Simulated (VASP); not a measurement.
**LiMgBN2: single point with r2SCAN**

LiMgBN2:

```xyz
5
Lattice="-1.8851 1.8851 4.4285 1.8851 -1.8851 4.4285 1.8851 1.8851 -4.4285" Properties=species:S:1:pos:R:3 pbc="T T T"
Li    1.8851    0.0000    2.2143
Mg    0.0000    1.8851    2.2143
B     0.0000    0.0000    4.4285
N     0.0000    0.0000    5.7650
N     0.0000    0.0000    3.0920
```

| Property | Result |
| --- | --- |
| Program | VASP 6.6.1 |
| Task | single point |
| Functional | r2SCAN |
| Potentials or basis | VASP PAW PBE potentials, release 64 (Li_sv, Mg, B, N) |
| Cutoff | 520 eV |
| k mesh | 10 × 10 × 10 |
| Occupations | gaussian, width 0.01 eV |
| Spin | no spin polarisation |
| Dipole correction | no |
| Further INCAR settings | ALGO = Normal; EDIFF = 1e-06; NBANDS = 17 |

```json
{
  "Largest force": "0.020 eV/Å",
  "Band gap on the k mesh": "2.98 eV (least direct gap 3.88 eV)"
}
```

Forces in eV/Å, atoms in the order of the input:
```
Li   0.000  0.000  0.000
Mg   0.000  0.000  0.000
B    0.000  0.000  0.000
N    0.000  0.000  0.020
N    0.000  0.000 -0.020
```

Levels at points of the mesh, in eV from the valence-band top:
```tsv
k point	band 6	band 7	band 8	band 9	band 10	band 11	band 12	band 13
(0.00, 0.00, 0.00)	-2.19	-2.19	-1.39	-1.39	2.98	6.62	8.74	8.74
(0.50, 0.00, 0.00)	-2.75	-2.45	-1.16	-0.64	5.86	6.33	7.98	8.59
(0.50, 0.50, 0.00)	-3.46	-3.09	-1.95	-0.49	5.39	6.34	7.40	8.41
(0.50, 0.50, 0.50)	-3.01	-3.01	0.00	0.00	3.88	7.16	7.41	7.41
```

It took 5.5 min on 1 thread of Intel(R) Xeon(R) 6975P-C (Granite Rapids) (shared host), peak memory 0.34 GiB.

Caveat: the PAW data sets were made with another functional, which shifts forces and pressure a little. A k mesh can miss the band edges.
